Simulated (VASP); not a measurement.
Set up this calculation in VASP 6.6.1, as the native input.

```yaml
Task: single point
Functional: PBEsol
Potentials_or_basis: VASP PAW PBE potentials, release 64 (La)
Cutoff: 500 eV
k_mesh: 7 × 7 × 7
Occupations: gaussian, width 0.1 eV
Spin: no spin polarisation
Dipole_correction: no
Further_INCAR_settings: ALGO = Normal; EDIFF = 1e-06; NBANDS = 12
```

The structure of La lies in POSCAR:

```
La
1.0
   -2.1238310700      2.1238310700      2.1238310700
    2.1238310700     -2.1238310700      2.1238310700
    2.1238310700      2.1238310700     -2.1238310700
La
1
Direct
    0.0000000000      0.0000000000      0.0000000000
```

This isn't the form of La at room conditions, which is double hcp.

The input as run:

INCAR

```
ALGO     = Normal         # electronic algorithm
EDIFF    = 1E-6           # SCF threshold, eV
ENCUT    = 500            # plane-wave cutoff, eV
GGA      = PS             # functional
GGA_COMPAT= F            
ISIF     = 2              # what is computed and relaxed
ISMEAR   = 0              # smearing method
LASPH    = T              # aspherical terms in the spheres
LCHARG   = T              # write CHGCAR
LELF     = T              # ELF
LMAXMIX  = 6              # l up to which the mixer works
LREAL    = F              # projectors in reciprocal space
LVHAR    = T            
LWAVE    = F              # write WAVECAR
NBANDS   = 12             # bands
NELM     = 200            # most SCF steps
PREC     = Accurate       # precision mode
SIGMA    = 0.1            # smearing width, eV
```

KPOINTS

```
k-points
0
Gamma
  7 7 7
```

Potentials or basis: VASP PAW PBE potentials, release 64 (La).

Command:

```sh
$ cat potpaw_PBE.64/La/POTCAR > POTCAR
$ mpirun -np 1 vasp_std > vasp.out
```

Results of the run:

```json
{
  "Pressure": "-2.4 GPa",
  "Band gap on the k mesh": "zero (an odd number of electrons rules out a gap without spin polarisation)"
}
```

Caveat: the PAW data sets were made with another functional, which shifts forces and pressure a little; spin-orbit coupling is left out, which moves the levels of the heavy elements.

Run time: 14 s on 1 thread of Intel(R) Xeon(R) Processor (Emerald Rapids), on a shared host, peak memory 0.16 GiB.
